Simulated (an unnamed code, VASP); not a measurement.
**One calculation of BaNa2NiP2O8, two programs**

```
Na Ba Ni P O
1.0
     5.28060    0.00000    0.00000
    -2.64030    4.57313    0.00000
     0.00000    0.00000    6.95910
Na Ba Ni P O
2 1 1 2 8
Direct
  0.33333 0.66667 0.18092
  0.66667 0.33333 0.81908
  0.00000 0.00000 0.50000
  0.00000 0.00000 0.00000
  0.33333 0.66667 0.74321
  0.66667 0.33333 0.25679
  0.33333 0.66667 0.52536
  0.66667 0.33333 0.47464
  0.82293 0.64586 0.17869
  0.82293 0.17707 0.17869
  0.35414 0.17707 0.17869
  0.17707 0.35414 0.82132
  0.17707 0.82293 0.82132
  0.64586 0.82293 0.82132
```

Alike in both runs: task single point; functional PBE; k mesh 3 × 3 × 2; occupations gaussian, width 0.05 eV; collinear spin; Hubbard terms Ni d U = 6.2 eV.

|  | VASP | unnamed code |
| --- | --- | --- |
| version | VASP 6.6.1 | unnamed code |
| potentials or method | VASP PAW PBE potentials, release 64 (Na_pv, Ba_sv, Ni, P, O) | scalar-relativistic, plane waves, PAW |
| plane-wave cutoff (eV) | 520 | 420 |
| valence electrons in the cell | 92 | 104 |

|  | VASP | unnamed code | unnamed code less VASP |
| --- | --- | --- | --- |
| gap on the k mesh at the Fermi level (eV) | 4.21 | 4.15 | -0.057 |
| least direct gap on the mesh (eV) | 4.26 | 4.20 | -0.064 |
| pressure (GPa) | 7.4 | 8.5 | +1.11 |
| traceless stress, the component that is largest in VASP (GPa) | -0.67 | -0.74 | -0.067 |
| rms of the force components (eV/Å) | 0.486 | 0.455 | -0.0314 |
| net moment per atom (μB) | 0.14 | 0.14 | 0.000 |
| size of the moment on the site where the two differ most (μB) | 1.86 | 1.76 | -0.108 |

Site moments also hang on the region over which each program counts them. The programs project onto different local orbitals, so the same U acts differently, and such runs can settle in different states. Atom by atom the forces differ by 0.076 eV/Å (rms over components). VASP's potentials hold 92 valence electrons a cell and the unnamed code's 104, so a difference there can come from the potentials and not from the codes.

The k mesh is coarse, so the values compare programs but aren't converged. Neither program's run includes spin-orbit coupling.

Time and hardware:

|  | VASP | unnamed code |
| --- | --- | --- |
| wall time | not given | 22 s |
| run on | 1 core | 8 threads |
| processor | Intel Xeon 8481C | AMD EPYC (Zen 3) |
| launch command | `mpirun -np 1 vasp_std > vasp.out` | `dft run input.yaml --threads 8 --pin off --max-ram 22528MiB --backend cpu --events-out ev --progress --plain --runs-dir out` |

Each time is that of a single run on a host shared with other jobs, which can slow it. A time includes anything else that the run computed. The unnamed code was a development build.
